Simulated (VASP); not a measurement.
Wanted: the native input for a VASP 6.6.1 run.

- Task: single point
- Functional: PBE
- Potentials or basis: VASP PAW PBE potentials, release 64 (Ba_sv, H)
- Cutoff: 500 eV
- k mesh: 6 × 6 × 6
- Occupations: gaussian, width 0.01 eV
- Spin: no spin polarisation
- Dipole correction: no
- Further INCAR settings: ALGO = Normal; EDIFF = 1e-06; NBANDS = 15

The structure of BaH4 lies in POSCAR:

```
BaH4
1.0
    2.2909126955      1.3226590615      3.5344302623
   -2.2909126955      1.3226590615      3.5344302623
    0.0000000000     -2.6453181229      3.5344302623
Ba H
1 4
Direct
    0.0000000000      0.0000000000      0.0000000000
    0.7407963546      0.7407963546      0.7407963546
    0.2592036454      0.2592036454      0.2592036454
    0.4636660222      0.4636660222      0.4636660222
    0.5363339778      0.5363339778      0.5363339778
```

One way to write it, as run:

INCAR

```
SYSTEM = BaH4
ALGO = Normal ; EDIFF = 1E-6
ENCUT = 500 ; GGA = PE
GGA_COMPAT = .False. ; ISIF = 2
ISMEAR = 0 ; LASPH = .True.
LCHARG = .False. ; LREAL = .False.
LWAVE = .False. ; NBANDS = 15
NELM = 120 ; PREC = Accurate
SIGMA = 0.01
```

KPOINTS

```
k-points
0
Gamma
  6 6 6
  0 0 0
```

Potentials or basis: VASP PAW PBE potentials, release 64 (Ba_sv, H).

Command:

```bash
$ cat potpaw_PBE.64/Ba_sv/POTCAR potpaw_PBE.64/H/POTCAR > POTCAR
$ mpirun -np 1 vasp_std > vasp.out
```

Results of the run:

```
Pressure               : 0.3 GPa
Largest force          : 0.016 eV/Å
Band gap on the k mesh : 2.49 eV (least direct gap 2.90 eV)
```

Caveat: spin-orbit coupling is left out, which moves the levels of the heavy elements.

It took 31 s on 1 thread of Intel Xeon 8481C (shared host), peak memory 0.19 GiB.
